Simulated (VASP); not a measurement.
# Co12Si22As (a cell with a defect) in VASP: single point with PBE

Aim: the single point of Co12Si22As (a cell with a defect) with PBE.

All numbers are computed with VASP 6.6.1; they aren't measurements. Logs are shortened: lines on timing, memory, paths and dates and some standing lists are left out, and cuts for length are marked.

## 1. The cell of the first run

The cell holds a defect, 35 atoms: a = 7.581 Å, b = 7.581 Å, c = 11.371 Å, α = 60.00°, β = 60.00°, γ = 60.00°.

## 2. Single point, PBE

INCAR

```
ALGO = Normal
EDIFF = 1E-6
ENCUT = 520
GGA = PE
GGA_COMPAT = F
ISIF = 2
ISMEAR = 1
LASPH = T
LCHARG = T
LELF = T
LREAL = Auto
LVHAR = T
LWAVE = F
NBANDS = 124
NELM = 120
PREC = Accurate
SIGMA = 0.1
```

KPOINTS

```
k-points
0
Gamma
  3 3 2
```

POSCAR

```
Co12Si22As
1.0
    0.0000000000      5.3602887400      5.3602887400
    5.3602887400      0.0000000000      5.3602887400
    8.0404331200      8.0404331200      0.0000000000
Co Si As
12 22 1
Direct
    0.0022392589      0.0015429939     -0.0009014193
    0.0022244772      0.0015862961      0.3314248954
    0.0038519547      0.0030454848      0.6641075013
   -0.0060472202      0.5005284160      0.0056897396
    0.0015431793      0.5016331709      0.3293650628
    0.0001405237      0.5059425738      0.6634145984
    0.5012564024     -0.0067854499      0.0057132405
    0.5022860213      0.0008922878      0.3293663535
    0.5067013040     -0.0006585275      0.6634575247
    0.5032182607      0.5025238190     -0.0045398856
    0.4901600477      0.4895017266      0.3487086784
    0.4965354114      0.4957899749      0.6663339611
    0.3753147706      0.3746285700      0.2493757258
    0.1265561086      0.1258079860      0.0835067509
    0.1272923329      0.1266337303      0.4135698831
    0.3733442019      0.3725868340      0.9172870470
    0.3746070029      0.8686014728      0.2543854773
    0.1285864951      0.6253584611      0.0813649737
    0.3828204064      0.8693939131      0.5772453196
    0.1191085255      0.6293893674      0.4147968479
    0.3816975245      0.8721080698      0.9186650345
    0.1214341968      0.6254621232      0.7541521828
    0.8692933141      0.3739349518      0.2543644552
    0.6260745535      0.1278952848      0.0813629499
    0.8701528716      0.3820675492      0.5772525587
    0.6300304467      0.1184440436      0.4148066138
    0.8728111568      0.3810081204      0.9186444491
    0.6262346032      0.1206895680      0.7542026965
    0.8765148063      0.8758421729      0.2486714000
    0.6188994949      0.6181668228      0.0940465059
    0.8779657778      0.8772438624      0.5820462056
    0.6259163575      0.6252456468      0.4157095399
    0.8732184254      0.8724721337      0.9174220682
    0.6264082683      0.6256287886      0.7452604564
    0.1313055495      0.1305786443      0.7467438858
```

Potentials or basis: VASP PAW PBE potentials, release 64 (Co, Si, As).

Started as:

```sh
$ cat potpaw_PBE.64/Co/POTCAR potpaw_PBE.64/Si/POTCAR potpaw_PBE.64/As/POTCAR > POTCAR
$ mpirun -np 1 vasp_std > vasp.out
```

OUTCAR:

```text
EDIFF = 1E-6
   ENCUT = 520
   GGA = PE
   ISIF = 2
   ISMEAR = 1
   LASPH = T
   LREAL = Auto
   NELM = 120
   PREC = Accurate

 ion  position               nearest neighbor table
   1  0.002  0.002  0.999-  29 2.32  14 2.32  24 2.33  18 2.33  35 2.34  21 2.35  27 2.35  33 2.36

   2  0.002  0.002  0.331-  14 2.30  26 2.30  20 2.30  23 2.31  17 2.31  15 2.31  29 2.32  31 2.33

   3  0.004  0.003  0.664-  31 2.32  15 2.33  22 2.34  28 2.34  35 2.35  19 2.35  25 2.35  33 2.35
[... 47 lines left out ...]
  29  0.877  0.876  0.249-   5 2.32   8 2.32   1 2.32   2 2.32  20 2.64  26 2.64  14 2.68  32 2.69
                            24 2.69  18 2.69
  30  0.619  0.618  0.094-   7 2.32   4 2.32  10 2.35  11 2.36  13 2.61  23 2.63  17 2.63  27 2.68
                            21 2.68  33 2.73
  31  0.878  0.877  0.582-   9 2.30   6 2.30   3 2.32   2 2.33  15 2.67  20 2.67  26 2.67  22 2.69
                            28 2.69  34 2.70
  32  0.626  0.625  0.416-  11 2.31   5 2.33   8 2.33  12 2.33  19 2.61  25 2.61  17 2.64  23 2.64
                            29 2.69
  33  0.873  0.872  0.917-   4 2.30   7 2.30   3 2.35   1 2.36  28 2.64  22 2.64  18 2.69  24 2.69
                            30 2.73  35 2.77
  34  0.626  0.626  0.745-   9 2.31   6 2.31  10 2.32  12 2.34  25 2.66  19 2.66  31 2.70  16 2.71
                            27 2.72  21 2.72
  35  0.131  0.131  0.747-   6 2.32   9 2.32   1 2.34   3 2.35  21 2.72  27 2.72  25 2.76  19 2.76
                            33 2.77

  LATTYP: Found a face centered orthorhombic cell.
 ALAT       =     7.5805930343
 B/A-ratio  =     1.7320508076
 C/A-ratio  =     2.4494897458

  Lattice vectors:

 A1 = (   8.0404331200,   8.0404331200,   0.0000000000)
 A2 = (   2.6801443800,   8.0404331200,  -5.3602887400)
 A3 = (   0.0000000000,   5.3602887400,   5.3602887400)

Analysis of symmetry for initial positions (statically):
=====================================================================
 Subroutine PRICEL returns:
 Original cell was already a primitive cell.

 Routine SETGRP: Setting up the symmetry group for a
 face centered orthorhombic supercell.

 Subroutine GETGRP returns: Found  1 space group operations
 (whereof  1 operations were pure point group operations)
 out of a pool of  8 trial point group operations.

The static configuration has the point symmetry C_1 .

Analysis of symmetry for dynamics (positions and initial velocities):
=====================================================================
 Subroutine PRICEL returns:
 Original cell was already a primitive cell.

 Routine SETGRP: Setting up the symmetry group for a
 face centered orthorhombic supercell.

[... 166 lines left out ...]
   POTIM  = 0.5000    time-step for ionic-motion
   TEBEG  =    0.0;   TEEND  =   0.0 temperature during run
   PSTRESS=    0.0 pullay stress
   NELECT =     201.0000    total number of electrons
   NUPDOWN=      -1.0000    fix difference up-down
   EMIN   =  10.00;   EMAX   =-10.00  energy-range for DOS
   EFERMI =   0.00;   METHOD = LEGACY
   ISMEAR =     1;   SIGMA  =   0.10  broadening in eV -4-tet -1-fermi 0-gaus
   EFERMI_NEDOS =   21; number of points for ismear=-14 and -15
   IALGO  =     38    algorithm
   IMIX   =      4    mixing-type and parameters
     AMIX     =   0.40;   BMIX     =  1.00
     AMIX_MAG =   1.60;   BMIX_MAG =  1.00
  volume/ion in A,a.u.               =      13.20        89.09
  Fermi-wavevector in a.u.,A,eV,Ry     =   1.240447  2.344105 20.935407  1.538709
  Thomas-Fermi vector in A             =   2.374887
   LORBIT       =      0    0 simple, 1 ext, 2 COOP (PROOUT), +10 PAW based schemes
   GGA     = PE    functional components
   LHFCALC =     F    Hartree Fock is set to
   AEXX    =    0.0000 exact exchange contribution
   IVDW    =     0    specifies the selected vdW correction
   LEPSILON=     F    determine dielectric tensor
   LRPA    =     F    only Hartree local field effects (RPA)
 non-spin polarized calculation
 Methfessel and Paxton  Order N= 1 SIGMA  =   0.10
  energy-cutoff  :      520.00
  volume of cell :      462.05
 maximum number of plane-waves:     12494
   NGX = 29   NGY = 29   NGZ = 43

 number of electron     201.0000006 magnetization

 Free energy of the ion-electron system (eV)
  ---------------------------------------------------
  ext. energy  EPLUGINS =         0.00000000
  ---------------------------------------------------
  free energy    TOTEN  =      -222.70480573 eV

  energy without entropy =     -222.70617911  energy(sigma->0) =     -222.70526352

 E-fermi :   9.6243     XC(G=0): -11.6093

 val. band max:        9.6076435591   @ k =   0.0000   0.0000   0.0000
 cond. band min:       9.6510731317   @ k =  -0.3333   0.3333   0.0000
 fundamental gap:      0.0434295726
 Fermi energy:         9.6243297366

 k-point     1 :       0.0000    0.0000    0.0000
  band No.  band energies     occupation
      1      -3.6577      2.00000
      2      -2.4575      2.00000
      3      -1.7471      2.00000
      4      -1.1197      2.00000
      5      -0.2834      2.00000
      6      -0.2297      2.00000
[... 1139 lines left out ...]
    111      11.9805      0.00000
    112      12.2595      0.00000
 [bands above 112 left out]

------------------------ aborting loop because EDIFF is reached ----------------------------------------

  FORCE on cell =-STRESS in cart. coord.  units (eV):
  Direction    XX          YY          ZZ          XY          YZ          ZX
  --------------------------------------------------------------------------------------
  -------------------------------------------------------------------------------------
  Total       -0.5864770     -0.5806876     -1.7306915     -1.3421095      0.0775450      0.0876252
  in kB       -2.0336478     -2.0135728     -6.0012876     -4.6538538      0.2688925      0.3038464
  external PRESSURE =      -3.3495027 kB  Pullay stress =       0.0000000 kB

 VOLUME and BASIS-vectors are now :
 -----------------------------------------------------------------------------
  energy-cutoff  :      520.00
  volume of cell :      462.05
      direct lattice vectors                 reciprocal lattice vectors
     0.000000000  5.360288740  5.360288740    -0.093278557  0.093278557  0.093278557
     5.360288740  0.000000000  5.360288740     0.093278557 -0.093278557  0.093278557
     8.040433120  8.040433120  0.000000000     0.062185705  0.062185705 -0.062185705

 POSITION                                       TOTAL-FORCE (eV/Angst)
 -----------------------------------------------------------------------------------
      8.04146      8.04519      0.02027         0.001688      0.001583     -0.004740
      2.67330      2.67672      0.02043         0.001720      0.002753     -0.003024
      5.35604      5.36036      0.03697        -0.008399     -0.011163     -0.001298
      2.72872      5.37362      8.01085        -0.002696      0.001988      0.000551
      5.33714      2.65651      2.69717        -0.000969      0.001729     -0.002150
      8.04614      5.33489      2.71275         0.002868     -0.006961      0.007887
[... 27 lines left out ...]
      9.34577      9.34995      6.71128         0.005965      0.005716     -0.003250
      6.70408      6.70798      1.40377         0.005098      0.006654      0.003856
 -----------------------------------------------------------------------------------
    total drift:                                0.007371     -0.000483     -0.007277

  FREE ENERGIE OF THE ION-ELECTRON SYSTEM (eV)
  ---------------------------------------------------
  free  energy   TOTEN  =      -222.7048057279 eV

  energy  without entropy=     -222.7061791056  energy(sigma->0) =     -222.70526352
```

stdout:

```text
POSCAR found type information on POSCAR CoSiAs
 POSCAR found :  3 types and      35 ions
 scaLAPACK will be used
 LDA part: xc-table for (Slater+PW92), standard interpolation
 POSCAR, INCAR and KPOINTS ok, starting setup
 FFT: planning ... GRIDC
 FFT: planning ... GRID_SOFT
 FFT: planning ... GRID
 WAVECAR not read
 entering main loop
```

Run time: 78 min. Hardware: 1 thread of Intel Xeon 8259CL, shared host; peak memory 0.83 GiB.

What came out:

```yaml
Free_energy: -222.7048 eV
Pressure: -0.3 GPa
Largest_force: 0.014 eV/Å
Band_gap_on_the_k_mesh: zero (an odd number of electrons rules out a gap without spin polarisation)
```

Forces in eV/Å, atoms in the order of the input:
```
Co   0.002  0.002 -0.005
Co   0.002  0.003 -0.003
Co  -0.008 -0.011 -0.001
Co  -0.003  0.002  0.001
Co  -0.001  0.002 -0.002
Co   0.003 -0.007  0.008
Co   0.001 -0.002  0.001
Co   0.000  0.001 -0.002
Co  -0.006  0.001  0.009
Co   0.001  0.001  0.000
Co  -0.001  0.000  0.006
Co   0.003  0.005 -0.004
Si  -0.001 -0.002  0.001
Si   0.005  0.003  0.002
Si  -0.002 -0.002 -0.004
Si   0.007  0.004 -0.005
Si  -0.001 -0.001  0.004
Si   0.000  0.003 -0.002
Si  -0.003 -0.001  0.004
Si  -0.004 -0.003 -0.003
Si   0.000 -0.001  0.000
Si   0.006 -0.002 -0.003
Si   0.000 -0.001  0.004
Si   0.003  0.002 -0.002
Si  -0.002 -0.005  0.003
Si  -0.003 -0.002 -0.003
Si  -0.002  0.000  0.000
Si  -0.005  0.003 -0.003
Si   0.003  0.003 -0.004
Si  -0.001 -0.002  0.002
Si   0.004  0.004  0.003
Si  -0.004 -0.004  0.001
Si  -0.003 -0.004 -0.001
Si   0.006  0.006 -0.003
As   0.005  0.007  0.004
```

Caveat: the run has no spin polarisation. Spin polarisation is off, so any magnetic state and its effect on volume and gap are missing.
